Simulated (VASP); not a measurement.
Write the native input for VASP 6.6.1 that does the following.

```
Task                   : single point
Functional             : PBE
Potentials or basis    : VASP PAW PBE potentials, release 64 (Al, In_d, B, As)
Cutoff                 : 500 eV
k mesh                 : 4 × 4 × 3
Occupations            : gaussian, width 0.2 eV
Spin                   : no spin polarisation
Dipole correction      : no
Further INCAR settings : ALGO = Normal; EDIFF = 1e-06; NBANDS = 29
```

The structure of AlIn2B2As lies in POSCAR:

```
AlIn2B2As
1.0
    4.8030641706      0.0000000000      0.0000000000
   -2.4015320853      4.1595755877      0.0000000000
    0.0000000000      0.0000000000      5.8297636384
Al In B As
1 2 2 1
Direct
    0.0000000000      0.0000000000      0.5000000000
    0.3333333333      0.6666666667      0.7595614372
    0.3333333333      0.6666666667      0.2404385628
    0.0000000000      0.0000000000      0.1385818572
    0.0000000000      0.0000000000      0.8614181428
    0.6666666667      0.3333333333      0.5000000000
```

The cell was generated, and may not be a known phase.

One way to write it, as run:

INCAR

```
SYSTEM = AlIn2B2As
  PREC = Accurate
  ENCUT = 500
  EDIFF = 1E-6
  ISMEAR = 0
  SIGMA = 0.2
  LREAL = .FALSE.
  LASPH = .TRUE.
  NELM = 120
  ALGO = Normal
  ISIF = 2
  LWAVE = .FALSE.
  LCHARG = .FALSE.
  GGA = PE
  NBANDS = 29
  GGA_COMPAT = .FALSE.
```

KPOINTS

```
Automatic mesh
0
G
  4 4 3
  0 0 0
```

Potentials or basis: VASP PAW PBE potentials, release 64 (Al, In_d, B, As).

The run is started by

```sh
$ cat potpaw_PBE.64/Al/POTCAR potpaw_PBE.64/In_d/POTCAR potpaw_PBE.64/B/POTCAR potpaw_PBE.64/As/POTCAR > POTCAR
$ mpirun -np 1 vasp_std > vasp.out
```

Results of the run:

The pressure is 0.2 GPa and the largest force is 0.023 eV/Å. The band gap on the k mesh is zero (bands 20 and 21 overlap by 0.59 eV).

Caveat: the k points lie up to 0.38 Å⁻¹ apart, too coarse for converged energies and pressures of a metal; semilocal functionals underestimate gaps, and a narrow one can read as zero; spin-orbit coupling is left out, which moves the levels of the heavy elements.

It took 17 s on 1 thread of Intel Xeon 8481C (shared host), peak memory 0.25 GiB.
